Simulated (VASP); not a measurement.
# Nb (Fd-3m) in VASP: a series of runs, part 2 of 2

VASP 6.6.1. Earlier steps stand in the parts before.

### 3 Electric field gradients, PBE

This run uses another cell than the first one, of 25.84 Å³/atom.

The input, INCAR:

```
SYSTEM = Nb
PREC     = Accurate       ! precision mode
ENCUT    = 520            ! plane-wave cutoff, eV
EDIFF    = 1E-8           ! SCF threshold, eV
ISMEAR   = -1             ! smearing method
SIGMA    = 0.08           ! smearing width, eV
LREAL    = .False.        ! projectors in reciprocal space
LASPH    = .True.         ! aspherical terms in the spheres
NELM     = 100            ! most SCF steps
ALGO     = Normal         ! electronic algorithm
ISIF     = 2              ! what is computed and relaxed
LWAVE    = .False.        ! write WAVECAR
LCHARG   = .False.        ! write CHGCAR
GGA      = PE             ! functional
LEFG     = .True.       
NBANDS   = 20             ! bands
```

The input, KPOINTS:

```
regular mesh
0
Gamma
  11 11 11
  0 0 0
```

The input, POSCAR:

```
Nb
1.0
    0.0000000000      2.9563226422      2.9563226422
    2.9563226422      0.0000000000      2.9563226422
    2.9563226422      2.9563226422      0.0000000000
Nb
2
Direct
    0.0000000000      0.0000000000      0.0000000000
    0.2500000000      0.2500000000      0.2500000000
```

Potentials or basis: VASP PAW PBE potentials, release 64 (Nb_sv).

Started as:

```sh
cat potpaw_PBE.64/Nb_sv/POTCAR > POTCAR
mpirun -np 1 vasp_std > vasp.out
```

OUTCAR:

```text
SYSTEM = Nb
   PREC = Accurate
   ENCUT = 520
   EDIFF = 1E-8
   ISMEAR = -1
   LREAL = .False.
   LASPH = .True.
   NELM = 100
   ISIF = 2
   GGA = PE

 ion  position               nearest neighbor table
   1  0.000  0.000  0.000-   2 2.56   2 2.56   2 2.56   2 2.56
   2  0.250  0.250  0.250-   1 2.56   1 2.56   1 2.56   1 2.56

  LATTYP: Found a face centered cubic cell.
 ALAT       =     5.9126452844

  Lattice vectors:

 A1 = (   0.0000000000,   2.9563226422,   2.9563226422)
 A2 = (   2.9563226422,   0.0000000000,   2.9563226422)
 A3 = (   2.9563226422,   2.9563226422,   0.0000000000)

Analysis of symmetry for initial positions (statically):
=====================================================================
 Subroutine PRICEL returns:
 Original cell was already a primitive cell.

 Routine SETGRP: Setting up the symmetry group for a
 face centered cubic supercell.

 Subroutine GETGRP returns: Found 48 space group operations
[... 740 lines left out ...]
  volume of cell :       51.68
      direct lattice vectors                 reciprocal lattice vectors
     0.000000000  2.956322642  2.956322642    -0.169129036  0.169129036  0.169129036
     2.956322642  0.000000000  2.956322642     0.169129036 -0.169129036  0.169129036
     2.956322642  2.956322642  0.000000000     0.169129036  0.169129036 -0.169129036

 POSITION                                       TOTAL-FORCE (eV/Angst)
 -----------------------------------------------------------------------------------
      0.00000      0.00000      0.00000        -0.000000     -0.000000     -0.000000
      1.47816      1.47816      1.47816         0.000000      0.000000      0.000000
 -----------------------------------------------------------------------------------
    total drift:                               -0.000000      0.000000      0.000000

  FREE ENERGIE OF THE ION-ELECTRON SYSTEM (eV)
  ---------------------------------------------------
  free  energy   TOTEN  =       -15.3900834296 eV

  energy  without entropy=      -15.3150505957  energy(sigma->0) =      -15.35256701

 Electric field gradients (V/A^2)
---------------------------------------------------------------------
 ion       V_xx      V_yy      V_zz      V_xy      V_xz      V_yz
---------------------------------------------------------------------
   1      -0.000     0.000     0.000     0.000     0.000     0.000
   2      -0.000     0.000     0.000     0.000     0.000     0.000
---------------------------------------------------------------------

 Electric field gradients after diagonalization (V/A^2)
 (convention: |V_zz| > |V_xx| > |V_yy|)
----------------------------------------------------------------------
 ion       V_xx      V_yy      V_zz     asymmetry (V_yy - V_xx)/ V_zz
----------------------------------------------------------------------
   1      -0.000    -0.000     0.001       0.000
   2      -0.000    -0.000     0.001       0.000
----------------------------------------------------------------------

           NMR quadrupolar parameters

 Cq : quadrupolar parameter    Cq=e*Q*V_zz/h
 eta: asymmetry parameters     (V_yy - V_xx)/ V_zz
 Q  : nuclear electric quadrupole moment in mb (millibarn)
----------------------------------------------------------------------
 ion       Cq(MHz)       eta       Q (mb)
----------------------------------------------------------------------
   1       0.000       0.000       1.000
   2       0.000       0.000       1.000
----------------------------------------------------------------------
```

It took 95 s on 1 thread of Intel Xeon 8259CL, shared host; peak memory 0.2 GiB.

What came out:

```yaml
Free_energy: -15.3901 eV
Pressure: 0.0 GPa
Band_gap_on_the_k_mesh: zero (bands 13 and 14 overlap by 1.02 eV)
Largest_electric_field_gradient_by_atom: under 0.05 V/Å² on every atom
```

### 4 Single point, PBE

This run uses another cell than the first one, of 25.84 Å³/atom.

POSCAR is that of step 3.

The input, INCAR.step1:

```
PREC = Accurate
ENCUT = 520
EDIFF = 1E-7
ISMEAR = -1
SIGMA = 0.08
LREAL = False
LASPH = True
NELM = 100
ALGO = Normal
ISIF = 2
LWAVE = False
LCHARG = True
LMAXMIX = 4
GGA = PE
NBANDS = 20
```

The input, KPOINTS.step1:

```
regular mesh
0
Gamma
  11 11 11
```

The input, INCAR.step2:

```
PREC = Accurate
ENCUT = 520
EDIFF = 1E-7
ISMEAR = -5
SIGMA = 0.08
LREAL = False
LASPH = True
NELM = 100
ALGO = Normal
ISIF = 2
LWAVE = False
LCHARG = False
LMAXMIX = 4
GGA = PE
LORBIT = 10
NEDOS = 1001
ICHARG = 11
```

The input, KPOINTS.step2:

```
regular mesh
0
Gamma
  17 17 17
```

Started as:

```sh
cat potpaw_PBE.64/Nb_sv/POTCAR > POTCAR
cp INCAR.step1 INCAR
cp KPOINTS.step1 KPOINTS
mpirun -np 1 vasp_std > vasp.out
cp INCAR.step2 INCAR
cp KPOINTS.step2 KPOINTS
mpirun -np 1 vasp_std > vasp.out
```

It took 3.4 min on 1 thread of Intel Xeon 8259CL, shared host; peak memory 0.25 GiB.

It converged, with:

```
Valence electrons inside the program's atomic spheres : Nb 10.97
```

Levels at points of the mesh, in eV from the Fermi level:
| k point | band 10 | band 11 | band 12 | band 13 | band 14 | band 15 | band 16 | band 17 |
| --- | --- | --- | --- | --- | --- | --- | --- | --- |
| (0.00, 0.00, 0.00) | -1.44 | -1.44 | -0.55 | -0.55 | -0.55 | 1.89 | 1.89 | 1.89 |

### 5 The runs side by side

```tsv
task	cell	k mesh for the DOS	occupations for the DOS	gap on the mesh (eV)	pressure (GPa)
electric field gradients	a = 4.096 Å, angles 60.0°, 2 atoms	-	-	none	4.5
electric field gradients	a = 4.181 Å, angles 60.0°, 2 atoms	-	-	none	0.0
single point	a = 4.181 Å, angles 60.0°, 2 atoms	17 × 17 × 17	tetrahedron	-	-
```

Alike in all rows: level PBE; potentials or basis VASP PAW PBE potentials, release 64 (Nb_sv); no spin polarisation; k mesh 11 × 11 × 11; cutoff (eV) 520; smearing fermi-dirac 0.08 eV.

Caveats: the cell stands under pressure (at least some runs).

Absolute energies hang on the potentials; compare differences alone.
